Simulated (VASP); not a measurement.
# BAs in VASP: single point with PBE

Aim: the single point of BAs with PBE.

All numbers are computed with VASP 6.6.1; they aren't measurements. Logs are shortened: lines on timing, memory, paths and dates and some standing lists are left out, and cuts for length are marked.

## 1. The cell of the first run

The cell holds a slab with vacuum, 8 atoms: a = 3.401 Å, b = 4.809 Å, c = 19.101 Å, α = 90.00°, β = 90.00°, γ = 90.00°.

## 2. Single point, PBE

Input file INCAR:

```
PREC = Accurate ; ENCUT = 420
EDIFF = 1E-6 ; ISMEAR = 0
SIGMA = 0.03 ; LREAL = False
LASPH = True ; NELM = 120
ALGO = Normal ; ISIF = 2
LWAVE = False ; LCHARG = True
LDIPOL = True ; IDIPOL = 3
DIPOL = 0.5 0.5 0.500 ; GGA = PE
LELF = True ; LVHAR = True
LVACPOTAV = True ; NBANDS = 26
GGA_COMPAT = False ; NELMDL = -8
```

Input file KPOINTS:

```
regular mesh
0
Gamma
  8 6 1
```

Input file POSCAR:

```
BAs
1.0
    3.4005398741      0.0000000000      0.0000000000
    0.0000000000      4.8090896753      0.0000000000
    0.0000000000      0.0000000000     19.1007604600
B As
4 4
Direct
    0.0000000000      0.0411517864      0.3864863530
    0.5000000000      0.4823595600      0.4536919320
    1.0000000000     -0.0176480023      0.5463082132
    0.5000000000      0.5411381188      0.6135140706
    0.5000000000      0.2490194984      0.3573118872
    0.0000000000      0.7274906047      0.4558412152
    0.5000000000      0.2274819056      0.5441577121
    0.0000000000      0.7490065284      0.6426886168
```

Potentials or basis: VASP PAW PBE potentials, release 64 (B, As).

Run with:

```bash
$ cat potpaw_PBE.64/B/POTCAR potpaw_PBE.64/As/POTCAR > POTCAR
$ mpirun -np 1 vasp_std > vasp.out
```

OUTCAR:

```text
PREC = Accurate
   ENCUT = 420
   EDIFF = 1E-6
   ISMEAR = 0
   LREAL = False
   LASPH = True
   NELM = 120
   ISIF = 2
   GGA = PE
   NELMDL = -8

 ion  position               nearest neighbor table
   1  0.000  0.041  0.386-   6 2.01   5 2.05   5 2.05
   2  0.500  0.482  0.454-   6 2.07   6 2.07   7 2.12   5 2.16
   3  0.000  0.982  0.546-   7 2.07   7 2.07   6 2.12   8 2.16
   4  0.500  0.541  0.614-   7 2.01   8 2.05   8 2.05
   5  0.500  0.249  0.357-   1 2.05   1 2.05   2 2.16
   6  0.000  0.727  0.456-   1 2.01   2 2.07   2 2.07   3 2.12
   7  0.500  0.227  0.544-   4 2.01   3 2.07   3 2.07   2 2.12
   8  0.000  0.749  0.643-   4 2.05   4 2.05   3 2.16

  LATTYP: Found a simple orthorhombic cell.
 ALAT       =     3.4005398741
 B/A-ratio  =     1.4142135818
 C/A-ratio  =     5.6169788231

  Lattice vectors:

 A1 = (   3.4005398741,   0.0000000000,   0.0000000000)
 A2 = (   0.0000000000,   4.8090896753,   0.0000000000)
 A3 = (   0.0000000000,   0.0000000000,  19.1007604600)

Analysis of symmetry for initial positions (statically):
=====================================================================
 Subroutine PRICEL returns:
 Original cell was already a primitive cell.

 Routine SETGRP: Setting up the symmetry group for a
 simple orthorhombic supercell.

 Subroutine GETGRP returns: Found  2 space group operations
 (whereof  2 operations were pure point group operations)
 out of a pool of  8 trial point group operations.

The static configuration has the point symmetry C_1h.

Analysis of symmetry for dynamics (positions and initial velocities):
=====================================================================
 Subroutine PRICEL returns:
 Original cell was already a primitive cell.

 Routine SETGRP: Setting up the symmetry group for a
 simple orthorhombic supercell.

 Subroutine GETGRP returns: Found  2 space group operations
 (whereof  2 operations were pure point group operations)
 out of a pool of  8 trial point group operations.

The dynamic configuration has the point symmetry C_1h.

 Subroutine INISYM returns: Found  2 space group operations
 (whereof  2 operations are pure point group operations),
 and found     1 'primitive' translations

----------------------------------------------------------------------------------------

                                     Primitive cell

  volume of cell :     312.3643

  direct lattice vectors                    reciprocal lattice vectors
     3.400539874  0.000000000  0.000000000     0.294070953  0.000000000  0.000000000
     0.000000000  4.809089675  0.000000000     0.000000000  0.207939562  0.000000000
     0.000000000  0.000000000 19.100760460     0.000000000  0.000000000  0.052353936

  length of vectors
     3.400539874  4.809089675 19.100760460     0.294070953  0.207939562  0.052353936

  position of ions in fractional coordinates (direct lattice)
     0.000000000  0.041151786  0.386486353
     0.500000000  0.482359560  0.453691932
     0.000000000  0.982351998  0.546308213
     0.500000000  0.541138119  0.613514071
     0.500000000  0.249019498  0.357311887
     0.000000000  0.727490605  0.455841215
     0.500000000  0.227481906  0.544157712
     0.000000000  0.749006528  0.642688617

  ion indices of the primitive-cell ions
   primitive index   ion index
                 1           1
                 2           2
                 3           3
                 4           4
                 5           5
                 6           6
                 7           7
                 8           8

----------------------------------------------------------------------------------------

 KPOINTS: regular mesh

Automatic generation of k-mesh.
 Grid dimensions read from file:
 generate k-points for:    8    6    1

 Generating k-lattice:

  Cartesian coordinates                     Fractional coordinates (reciprocal lattice)
     0.036758869  0.000000000  0.000000000     0.125000000  0.000000000  0.000000000
     0.000000000  0.034656594  0.000000000     0.000000000  0.166666667  0.000000000
     0.000000000  0.000000000  0.052353936     0.000000000  0.000000000  1.000000000

  Length of vectors
     0.036758869  0.034656594  0.052353936

  Shift w.r.t. Gamma in fractional coordinates (k-lattice)
     0.000000000  0.000000000  0.000000000

 Subroutine IBZKPT returns following result:
 ===========================================

 Found     20 irreducible k-points:

 Following reciprocal coordinates:
            Coordinates               Weight
  0.000000  0.000000  0.000000      1.000000
  0.125000  0.000000  0.000000      2.000000
  0.250000  0.000000  0.000000      2.000000
  0.375000  0.000000  0.000000      2.000000
  0.500000  0.000000  0.000000      1.000000
  0.000000  0.166667  0.000000      2.000000
[... 12 lines left out ...]
  0.375000  0.500000  0.000000      2.000000
  0.500000  0.500000  0.000000      1.000000
   k-points           NKPTS =     20   k-points in BZ     NKDIM =     20   number of bands    NBANDS=     26
   number of dos      NEDOS =    301   number of ions     NIONS =      8
   total plane-waves  NPLWV =  98304
   dimension x,y,z NGX =    24 NGY =   32 NGZ =  128
   dimension x,y,z NGXF=    48 NGYF=   64 NGZF=  256
   ions per type =               4   4
   NGX,Y,Z   is equivalent  to a cutoff of  11.73, 11.06, 11.14 a.u.
   NGXF,Y,Z  is equivalent  to a cutoff of  23.47, 22.12, 22.28 a.u.
 SYSTEM =  unknown system
   PREC   = accura    normal or accurate (medium, high low for compatibility)
   ISTART =      0    job   : 0-new  1-cont  2-samecut
   ICHARG =      2    charge: 1-file 2-atom 10-const
   ISPIN  =      1    spin polarized calculation?
   LNONCOLLINEAR =      F non collinear calculations
   LSORBIT =      F    spin-orbit coupling
   LASPH  =      T    aspherical Exc in radial PAW
   ENCUT  =  420.0 eV  30.87 Ry    5.56 a.u.   5.68  8.04 31.92*2*pi/ulx,y,z
   NELM   =    120;   NELMIN=  2; NELMDL= -8     # of ELM steps
   EDIFF  = 0.1E-05   stopping-criterion for ELM
   LREAL  =      F    real-space projection
   EDIFFG = 0.1E-04   stopping-criterion for IOM
   NSW    =      0    number of steps for IOM
   IBRION =     -1    ionic relax: 0-MD 1-quasi-New 2-CG
   NFREE  =      0    steps in history (QN), initial steepest desc. (CG)
   ISIF   =      2    stress and relaxation
   ISYM   =      2    0-nonsym 1-usesym 2-fastsym
   POTIM  = 0.5000    time-step for ionic-motion
   TEBEG  =    0.0;   TEEND  =   0.0 temperature during run
   PSTRESS=    0.0 pullay stress
   NELECT =      32.0000    total number of electrons
   NUPDOWN=      -1.0000    fix difference up-down
   EMIN   =  10.00;   EMAX   =-10.00  energy-range for DOS
   EFERMI =   0.00;   METHOD = LEGACY
   ISMEAR =     0;   SIGMA  =   0.03  broadening in eV -4-tet -1-fermi 0-gaus
   EFERMI_NEDOS =   21; number of points for ismear=-14 and -15
   IALGO  =     38    algorithm
   IMIX   =      4    mixing-type and parameters
     AMIX     =   0.40;   BMIX     =  1.00
     AMIX_MAG =   1.60;   BMIX_MAG =  1.00
  volume/ion in A,a.u.               =      39.05       263.49
  Fermi-wavevector in a.u.,A,eV,Ry     =   0.766016  1.447560  7.983628  0.586780
  Thomas-Fermi vector in A             =   1.866263
   LORBIT       =      0    0 simple, 1 ext, 2 COOP (PROOUT), +10 PAW based schemes
   GGA     = PE    functional components
   LHFCALC =     F    Hartree Fock is set to
   AEXX    =    0.0000 exact exchange contribution
   IVDW    =     0    specifies the selected vdW correction
   LEPSILON=     F    determine dielectric tensor
   LRPA    =     F    only Hartree local field effects (RPA)
 non-spin polarized calculation
 Gauss-broadening in eV      SIGMA  =   0.03
  energy-cutoff  :      420.00
  volume of cell :      312.36
 maximum number of plane-waves:      6156
 NGX is ok and might be reduce to    24
   NGX = 11   NGY = 17   NGZ = 63

 dipolmoment           0.000000      0.000000     -0.000001 electrons x Angstroem

 number of electron      32.0000002 magnetization

 dipolmoment           0.000000      0.000000      0.000003 electrons x Angstroem

 Free energy of the ion-electron system (eV)
  ---------------------------------------------------
  ext. energy  EPLUGINS =         0.00000000
  ---------------------------------------------------
  free energy    TOTEN  =       -42.69713918 eV

  energy without entropy =      -42.69713918  energy(sigma->0) =      -42.69713918

 E-fermi :  -1.2870     XC(G=0):  -4.6408

 val. band max:       -1.4503414841   @ k =   0.0000   0.0000   0.0000
 cond. band min:      -0.8789938985   @ k =   0.3750   0.0000   0.0000
 fundamental gap:      0.5713475855
 Fermi energy:        -1.2869657795

 k-point     1 :       0.0000    0.0000    0.0000
  band No.  band energies     occupation
      1     -15.7467      2.00000
      2     -14.1569      2.00000
      3     -12.5619      2.00000
      4     -12.0812      2.00000
      5      -9.1052      2.00000
      6      -7.4962      2.00000
[... 18 lines left out ...]
     25       3.1148      0.00000
     26       3.7120      0.00000

 k-point     2 :       0.1250    0.0000    0.0000
  band No.  band energies     occupation
      1     -15.5806      2.00000
      2     -13.9975      2.00000
      3     -12.4190      2.00000
      4     -12.0067      2.00000
      5      -9.0418      2.00000
      6      -7.5196      2.00000
[... 18 lines left out ...]
     25       3.8043      0.00000
[... 492 lines left out ...]
     25       4.9019      0.00000
     26       4.9021      0.00000

 k-point    20 :       0.5000    0.5000    0.0000
  band No.  band energies     occupation
      1     -13.0391      2.00000
      2     -13.0390      2.00000
      3     -11.6940      2.00000
      4     -11.6939      2.00000
      5      -9.4653      2.00000
      6      -9.4653      2.00000
[... 18 lines left out ...]
     25       4.4020      0.00000
     26       4.4022      0.00000

------------------------ aborting loop because EDIFF is reached ----------------------------------------

  FORCE on cell =-STRESS in cart. coord.  units (eV):
  Direction    XX          YY          ZZ          XY          YZ          ZX
  --------------------------------------------------------------------------------------
  -------------------------------------------------------------------------------------
  Total       -1.6998559      1.2313337      0.3073866      0.0000000      0.0008856      0.0000000
  in kB       -8.7188919      6.3157502      1.5766458      0.0000000      0.0045423      0.0000000
  external PRESSURE =      -0.2754986 kB  Pullay stress =       0.0000000 kB

 VOLUME and BASIS-vectors are now :
 -----------------------------------------------------------------------------
  energy-cutoff  :      420.00
  volume of cell :      312.36
      direct lattice vectors                 reciprocal lattice vectors
     3.400539874  0.000000000  0.000000000     0.294070953  0.000000000  0.000000000
     0.000000000  4.809089675  0.000000000     0.000000000  0.207939562  0.000000000
     0.000000000  0.000000000 19.100760460     0.000000000  0.000000000  0.052353936

 POSITION                                       TOTAL-FORCE (eV/Angst)
 -----------------------------------------------------------------------------------
      0.00000      0.19790      7.38218         0.000000     -0.014625     -0.005810
      1.70027      2.31971      8.66586         0.000000     -0.007453     -0.006065
      0.00000      4.72422     10.43490         0.000000     -0.007378      0.006090
      1.70027      2.60238     11.71859         0.000000     -0.014554      0.005695
      1.70027      1.19756      6.82493         0.000000      0.038217     -0.054948
      0.00000      3.49857      8.70691         0.000000     -0.016467      0.003976
      1.70027      1.09398     10.39383         0.000000     -0.016080     -0.003740
      0.00000      3.60204     12.27584         0.000000      0.038341      0.054803
 -----------------------------------------------------------------------------------
    total drift:                                0.000000     -0.000259      0.000004

  FREE ENERGIE OF THE ION-ELECTRON SYSTEM (eV)
  ---------------------------------------------------
  free  energy   TOTEN  =       -42.6971391819 eV

  energy  without entropy=      -42.6971391819  energy(sigma->0) =      -42.69713918

 vacuum level on the upper side and lower side of the slab         3.809         3.809
```

Run time: 4.9 min. Hardware: 1 thread of Intel Xeon 8481C, shared host; peak memory 0.35 GiB.

What came out:

| Quantity | Value |
| --- | --- |
| Free energy | -42.6971 eV |
| Largest force | 0.067 eV/Å |
| Band gap on the k mesh | 0.57 eV (least direct gap 1.60 eV) |

Forces on the atoms (eV/Å):
```
B    0.000 -0.015 -0.006
B    0.000 -0.007 -0.006
B    0.000 -0.007  0.006
B    0.000 -0.015  0.006
As   0.000  0.038 -0.055
As   0.000 -0.016  0.004
As   0.000 -0.016 -0.004
As   0.000  0.038  0.055
```

Caveat: semilocal functionals underestimate gaps, and a narrow one can read as zero.
